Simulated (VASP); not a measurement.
# Zn3O (Fm-3m) in VASP: single point with PBE

Aim: the single point of Zn3O with PBE.

All numbers are computed with VASP 6.6.1; they aren't measurements. Logs are shortened: lines on timing, memory, paths and dates and some standing lists are left out, and cuts for length are marked.

**1. The cell of the first run**

It takes space group Fm-3m (No. 225, cubic). Conventional cell: a = 6.040 Å, b = 6.040 Å, c = 6.040 Å, α = 90.00°, β = 90.00°, γ = 90.00°. Zn (site symmetry -43m) has 10 Zn at 2.62 to 3.02 Å and 4 O at 2.62 Å within 3.4 Å. Within 3.4 Å of Zn (site symmetry m-3m) lie 8 Zn at 2.62 Å and 6 O at 3.02 Å. O (site symmetry m-3m) has 14 Zn at 2.62 to 3.02 Å within 3.4 Å.

The cell was generated, and may not be a known phase.

**2. Single point, PBE**

INCAR

```
SYSTEM = Zn3O
PREC = Accurate
ENCUT = 600
EDIFF = 1E-6
ISMEAR = 0
SIGMA = 0.2
LREAL = .False.
LASPH = .True.
NELM = 120
ALGO = Normal
ISIF = 2
LWAVE = .False.
LCHARG = .True.
GGA = PE
LELF = .True.
LVHAR = .True.
NBANDS = 29
GGA_COMPAT = .False.
```

KPOINTS

```
regular mesh
0
Gamma
  5 5 5
  0 0 0
```

POSCAR

```
Zn3O
1.0
    0.0000000000      3.0197584018      3.0197584018
    3.0197584018      0.0000000000      3.0197584018
    3.0197584018      3.0197584018      0.0000000000
Zn O
3 1
Direct
    0.2500000000      0.2500000000      0.2500000000
    0.7500000000      0.7500000000      0.7500000000
    0.0000000000      0.0000000000      0.0000000000
    0.5000000000      0.5000000000      0.5000000000
```

Potentials or basis: VASP PAW PBE potentials, release 64 (Zn, O).

Started as:

```console
$ cat potpaw_PBE.64/Zn/POTCAR potpaw_PBE.64/O/POTCAR > POTCAR
$ mpirun -np 1 vasp_std > vasp.out
```

OUTCAR:

```text
SYSTEM = Zn3O
   PREC = Accurate
   ENCUT = 600
   EDIFF = 1E-6
   ISMEAR = 0
   LREAL = .False.
   LASPH = .True.
   NELM = 120
   ISIF = 2
   GGA = PE

 ion  position               nearest neighbor table
   1  0.250  0.250  0.250-   3 2.62   3 2.62   3 2.62   3 2.62   2 3.02   2 3.02   2 3.02   2 3.02
                             2 3.02   2 3.02
   2  0.750  0.750  0.750-   3 2.62   3 2.62   3 2.62   3 2.62   1 3.02   1 3.02   1 3.02   1 3.02
                             1 3.02   1 3.02
   3  0.000  0.000  0.000-   2 2.62   2 2.62   2 2.62   1 2.62   1 2.62   1 2.62   2 2.62   1 2.62

   4  0.500  0.500  0.500-

  LATTYP: Found a face centered cubic cell.
 ALAT       =     6.0395168036

  Lattice vectors:

 A1 = (   0.0000000000,   3.0197584018,   3.0197584018)
 A2 = (   3.0197584018,   0.0000000000,   3.0197584018)
 A3 = (   3.0197584018,   3.0197584018,   0.0000000000)

Analysis of symmetry for initial positions (statically):
=====================================================================
 Subroutine PRICEL returns:
 Original cell was already a primitive cell.

 Routine SETGRP: Setting up the symmetry group for a
 face centered cubic supercell.

 Subroutine GETGRP returns: Found 48 space group operations
 (whereof 48 operations were pure point group operations)
 out of a pool of 48 trial point group operations.

The static configuration has the point symmetry O_h .

Analysis of symmetry for dynamics (positions and initial velocities):
=====================================================================
 Subroutine PRICEL returns:
 Original cell was already a primitive cell.

 Routine SETGRP: Setting up the symmetry group for a
 face centered cubic supercell.

 Subroutine GETGRP returns: Found 48 space group operations
 (whereof 48 operations were pure point group operations)
 out of a pool of 48 trial point group operations.

The dynamic configuration has the point symmetry O_h .

 Subroutine INISYM returns: Found 48 space group operations
 (whereof 48 operations are pure point group operations),
 and found     1 'primitive' translations

----------------------------------------------------------------------------------------

                                     Primitive cell

  volume of cell :      55.0740

  direct lattice vectors                    reciprocal lattice vectors
     0.000000000  3.019758402  3.019758402    -0.165576160  0.165576160  0.165576160
     3.019758402  0.000000000  3.019758402     0.165576160 -0.165576160  0.165576160
     3.019758402  3.019758402  0.000000000     0.165576160  0.165576160 -0.165576160

  length of vectors
     4.270583287  4.270583287  4.270583287     0.286786321  0.286786321  0.286786321

  position of ions in fractional coordinates (direct lattice)
     0.250000000  0.250000000  0.250000000
     0.750000000  0.750000000  0.750000000
     0.000000000  0.000000000  0.000000000
     0.500000000  0.500000000  0.500000000

  ion indices of the primitive-cell ions
   primitive index   ion index
                 1           1
                 2           2
                 3           3
                 4           4

----------------------------------------------------------------------------------------

 KPOINTS: regular mesh

Automatic generation of k-mesh.
 Grid dimensions read from file:
 generate k-points for:    5    5    5

 Generating k-lattice:

  Cartesian coordinates                     Fractional coordinates (reciprocal lattice)
    -0.033115232  0.033115232  0.033115232     0.200000000  0.000000000  0.000000000
     0.033115232 -0.033115232  0.033115232     0.000000000  0.200000000  0.000000000
     0.033115232  0.033115232 -0.033115232     0.000000000  0.000000000  0.200000000

  Length of vectors
     0.057357264  0.057357264  0.057357264

  Shift w.r.t. Gamma in fractional coordinates (k-lattice)
     0.000000000  0.000000000  0.000000000

 Subroutine IBZKPT returns following result:
 ===========================================

 Found     10 irreducible k-points:

 Following reciprocal coordinates:
            Coordinates               Weight
  0.000000  0.000000  0.000000      1.000000
  0.200000  0.000000  0.000000      8.000000
  0.400000  0.000000  0.000000      8.000000
  0.200000  0.200000  0.000000      6.000000
  0.400000  0.200000  0.000000     24.000000
 -0.400000  0.200000  0.000000     24.000000
 -0.200000  0.200000  0.000000     12.000000
  0.400000  0.400000  0.000000      6.000000
 -0.400000  0.400000  0.000000     12.000000
 -0.400000  0.400000  0.200000     24.000000
   k-points           NKPTS =     10   k-points in BZ     NKDIM =     10   number of bands    NBANDS=     29
   number of dos      NEDOS =    301   number of ions     NIONS =      4
   total plane-waves  NPLWV =  46656
   dimension x,y,z NGX =    36 NGY =   36 NGZ =   36
   dimension x,y,z NGXF=    72 NGYF=   72 NGZF=   72
   ions per type =               3   1
   NGX,Y,Z   is equivalent  to a cutoff of  14.01, 14.01, 14.01 a.u.
   NGXF,Y,Z  is equivalent  to a cutoff of  28.03, 28.03, 28.03 a.u.
 SYSTEM =  Zn3O
   PREC   = accura    normal or accurate (medium, high low for compatibility)
   ISTART =      0    job   : 0-new  1-cont  2-samecut
   ICHARG =      2    charge: 1-file 2-atom 10-const
   ISPIN  =      1    spin polarized calculation?
   LNONCOLLINEAR =      F non collinear calculations
   LSORBIT =      F    spin-orbit coupling
   LASPH  =      T    aspherical Exc in radial PAW
   ENCUT  =  600.0 eV  44.10 Ry    6.64 a.u.   8.53  8.53  8.53*2*pi/ulx,y,z
   NELM   =    120;   NELMIN=  2; NELMDL= -5     # of ELM steps
   EDIFF  = 0.1E-05   stopping-criterion for ELM
   LREAL  =      F    real-space projection
   EDIFFG = 0.1E-04   stopping-criterion for IOM
   NSW    =      0    number of steps for IOM
   IBRION =     -1    ionic relax: 0-MD 1-quasi-New 2-CG
   NFREE  =      0    steps in history (QN), initial steepest desc. (CG)
   ISIF   =      2    stress and relaxation
   ISYM   =      2    0-nonsym 1-usesym 2-fastsym
   POTIM  = 0.5000    time-step for ionic-motion
   TEBEG  =    0.0;   TEEND  =   0.0 temperature during run
   PSTRESS=    0.0 pullay stress
   NELECT =      42.0000    total number of electrons
   NUPDOWN=      -1.0000    fix difference up-down
   EMIN   =  10.00;   EMAX   =-10.00  energy-range for DOS
   EFERMI =   0.00;   METHOD = LEGACY
   ISMEAR =     0;   SIGMA  =   0.20  broadening in eV -4-tet -1-fermi 0-gaus
   EFERMI_NEDOS =   21; number of points for ismear=-14 and -15
   IALGO  =     38    algorithm
   IMIX   =      4    mixing-type and parameters
     AMIX     =   0.40;   BMIX     =  1.00
     AMIX_MAG =   1.60;   BMIX_MAG =  1.00
  volume/ion in A,a.u.               =      13.77        92.91
  Fermi-wavevector in a.u.,A,eV,Ry     =   1.495693  2.826450 30.437551  2.237097
  Thomas-Fermi vector in A             =   2.607805
   LORBIT       =      0    0 simple, 1 ext, 2 COOP (PROOUT), +10 PAW based schemes
   GGA     = PE    functional components
   LHFCALC =     F    Hartree Fock is set to
   AEXX    =    0.0000 exact exchange contribution
   IVDW    =     0    specifies the selected vdW correction
   LEPSILON=     F    determine dielectric tensor
   LRPA    =     F    only Hartree local field effects (RPA)
 non-spin polarized calculation
 Gauss-broadening in eV      SIGMA  =   0.20
  energy-cutoff  :      600.00
  volume of cell :       55.07
 maximum number of plane-waves:      1851
 NGX is ok and might be reduce to    36

 number of electron      41.9999970 magnetization

 Free energy of the ion-electron system (eV)
  ---------------------------------------------------
  ext. energy  EPLUGINS =         0.00000000
  ---------------------------------------------------
  free energy    TOTEN  =        -7.62951760 eV

  energy without entropy =       -7.58138129  energy(sigma->0) =       -7.60544944

 E-fermi :   2.7572     XC(G=0): -11.3998

 val. band max:        2.6313207947   @ k =   0.4000   0.4000   0.0000
 cond. band min:       2.7654394986   @ k =  -0.4000   0.4000   0.2000
 fundamental gap:      0.1341187038
 Fermi energy:         2.7572282254

 k-point     1 :       0.0000    0.0000    0.0000
  band No.  band energies     occupation
      1     -14.7988      2.00000
      2      -5.1931      2.00000
      3      -5.1931      2.00000
      4      -5.0686      2.00000
      5      -4.9746      2.00000
      6      -4.9746      2.00000
[... 21 lines left out ...]
     28       9.7393      0.00000
     29      12.8597      0.00000

 k-point     2 :       0.2000    0.0000    0.0000
  band No.  band energies     occupation
      1     -14.7418      2.00000
      2      -5.4011      2.00000
      3      -5.1588      2.00000
      4      -5.1588      2.00000
      5      -5.0384      2.00000
      6      -5.0384      2.00000
[... 21 lines left out ...]
     28      12.5924      0.00000
     29      13.0552      0.00000

 k-point     3 :       0.4000    0.0000    0.0000
  band No.  band energies     occupation
      1     -14.6486      2.00000
      2      -5.3812      2.00000
      3      -5.0850      2.00000
      4      -5.0850      2.00000
      5      -5.0540      2.00000
      6      -5.0482      2.00000
[... 21 lines left out ...]
     28      13.4429      0.00000
     29      13.4429      0.00000

 k-point     4 :       0.2000    0.2000    0.0000
  band No.  band energies     occupation
      1     -14.7245      2.00000
      2      -5.5453      2.00000
      3      -5.0987      2.00000
      4      -5.0750      2.00000
      5      -5.0750      2.00000
      6      -5.0372      2.00000
[... 149 lines left out ...]
     28      14.7766      0.00000
     29      14.9475      0.00000

 k-point     9 :      -0.4000    0.4000    0.0000
  band No.  band energies     occupation
      1     -14.5932      2.00000
      2      -5.2707      2.00000
      3      -5.1801      2.00000
      4      -5.0887      2.00000
      5      -5.0539      2.00000
      6      -4.8379      2.00000
[... 21 lines left out ...]
     28      14.4155      0.00000
     29      14.7384      0.00000

 k-point    10 :      -0.4000    0.4000    0.2000
  band No.  band energies     occupation
      1     -14.6021      2.00000
      2      -5.2746      2.00000
      3      -5.2258      2.00000
      4      -5.0651      2.00000
      5      -5.0537      2.00000
      6      -4.8612      2.00000
[... 21 lines left out ...]
     28      13.1755      0.00000
     29      13.9314      0.00000

------------------------ aborting loop because EDIFF is reached ----------------------------------------

  FORCE on cell =-STRESS in cart. coord.  units (eV):
  Direction    XX          YY          ZZ          XY          YZ          ZX
  --------------------------------------------------------------------------------------
  -------------------------------------------------------------------------------------
  Total        0.2634868      0.2634868      0.2634868      0.0000000      0.0000000     -0.0000000
  in kB        7.6651897      7.6651897      7.6651897      0.0000000      0.0000000     -0.0000000
  external PRESSURE =       7.6651897 kB  Pullay stress =       0.0000000 kB

 VOLUME and BASIS-vectors are now :
 -----------------------------------------------------------------------------
  energy-cutoff  :      600.00
  volume of cell :       55.07
      direct lattice vectors                 reciprocal lattice vectors
     0.000000000  3.019758402  3.019758402    -0.165576160  0.165576160  0.165576160
     3.019758402  0.000000000  3.019758402     0.165576160 -0.165576160  0.165576160
     3.019758402  3.019758402  0.000000000     0.165576160  0.165576160 -0.165576160

 POSITION                                       TOTAL-FORCE (eV/Angst)
 -----------------------------------------------------------------------------------
      1.50988      1.50988      1.50988        -0.000000     -0.000000     -0.000000
      4.52964      4.52964      4.52964         0.000000      0.000000      0.000000
      0.00000      0.00000      0.00000         0.000000      0.000000      0.000000
      3.01976      3.01976      3.01976         0.000000      0.000000      0.000000
 -----------------------------------------------------------------------------------
    total drift:                                0.000000      0.000000      0.000000

  FREE ENERGIE OF THE ION-ELECTRON SYSTEM (eV)
  ---------------------------------------------------
  free  energy   TOTEN  =        -7.6295175960 eV

  energy  without entropy=       -7.5813812862  energy(sigma->0) =       -7.60544944
```

Wall time 29 s (1 thread of Intel Xeon (Emerald Rapids), shared host); peak memory 0.2 GiB.

What came out:

| Item | Value |
| --- | --- |
| Free energy | -7.6295 eV |
| Pressure | 0.8 GPa |
| Band gap on the k mesh | zero (bands 21 and 22 overlap by 3.11 eV) |

Caveat: the k points lie up to 0.36 Å⁻¹ apart, too coarse for converged energies and pressures of a metal.

The gap in the log of VASP goes by the Fermi energy; the results here count the filled bands.